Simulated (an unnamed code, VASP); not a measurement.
# Zr4O in VASP and in the unnamed code

INCAR

```
PREC = Accurate
ENCUT = 520
EDIFF = 1E-6
ISMEAR = 0
SIGMA = 0.1
LREAL = F
LASPH = T
NELM = 200
ALGO = Normal
ISIF = 2
LWAVE = F
LCHARG = T
ISPIN = 2
MAGMOM = 0 0 0 0 2
LORBIT = 11
LMAXMIX = 4
LDIPOL = T
IDIPOL = 3
DIPOL = 0.5 0.5 0.367
GGA = PE
LELF = T
LVHAR = T
LVACPOTAV = T
NBANDS = 39
GGA_COMPAT = F
NELMDL = -8
```

The input KPOINTS:

```
regular mesh
0
Gamma
  9 9 1
```

The input POSCAR:

```
Zr4O
1.0
    3.2327898571      0.0000000000      0.0000000000
   -1.6163949286      2.7996781414      0.0000000000
    0.0000000000      0.0000000000     24.6820671913
Zr O
4 1
Direct
    0.6666666667      0.3333333333      0.1620609801
    0.3333333333      0.6666666667      0.2667750558
    0.6666666667      0.3333333333      0.3743912263
    0.3333333333      0.6666666667      0.4733018147
    0.8333333333      0.6666666667      0.5608147439
```

Input for the unnamed code:

```yaml
crystal:
  lattice:
    - [3.2327898571, 0.0, 0.0]
    - [-1.6163949286, 2.7996781414, 0.0]
    - [0.0, 0.0, 24.6820671913]
  atoms:
    - { symbol: Zr, position: [0.6666666667, 0.3333333333, 0.1620609801] }
    - { symbol: Zr, position: [0.3333333333, 0.6666666667, 0.2667750558] }
    - { symbol: Zr, position: [0.6666666667, 0.3333333333, 0.3743912263] }
    - { symbol: Zr, position: [0.3333333333, 0.6666666667, 0.4733018147] }
    - { symbol: O, position: [0.8333333333, 0.6666666667, 0.5608147439], spin: 2.0 }
basis:
  ecutwfc: 420
kpoints:
  mp_grid: { grid: [9, 9, 1] }
hamiltonian:
  xc: pbe
scf:
  occupations: { method: gaussian, width: 0.1 }
output:
  forces: true
  eigenvalues: true
  populations: true
magnetization:
  spin_polarized: true
efield:
  axis: 3
  dipole_correction: true
  ramp_width: 0.04
```

Alike in both runs: task single point; functional PBE; k mesh 9 × 9 × 1; occupations gaussian, width 0.1 eV; collinear spin.

```csv
,VASP,unnamed code
version,VASP 6.6.1,unnamed code
potentials or method,"VASP PAW PBE potentials, release 64 (Zr_sv, O), cutoff 520 eV","scalar-relativistic, plane waves, PAW"
valence electrons in the cell,54,54
```

|  | VASP | unnamed code | unnamed code less VASP |
| --- | --- | --- | --- |
| gap on the k mesh at the Fermi level (eV) | none | none | - |
| rms of the force components (eV/Å) | 1.533 | 1.536 | +0.0033 |
| net moment per atom (μB) | 0.09 | 0.26 | +0.177 |
| size of the moment on the site where the two differ most (μB) | 0.80 | 0.95 | +0.155 |
| work function, face that differs most (eV) | 4.13 | 4.12 | -0.011 |

The net moments are unlike, so the other rows may belong to different states. Site moments also hang on the region over which each program counts them. Atom by atom the forces differ by 0.008 eV/Å (rms over components). A gap of «none» marks a metal or a gap that the smearing closes.

Time and hardware:

|  | VASP | unnamed code |
| --- | --- | --- |
| wall time | not given | 73 s |
| run on | 1 core | 1 thread |
| processor | Intel Xeon 8259CL | Arm Neoverse V2 |
| launch command | `mpirun -np 1 vasp_std > vasp.out` | `dft run input.yaml --threads 1 --pin off --max-ram 3072MiB --backend cpu --events-out ev --progress --plain --runs-dir out` |

Each run was timed once on a host shared with other jobs, which can slow it. A time includes anything else that the run computed. The unnamed code was a development build. These times show the scale of the cost.
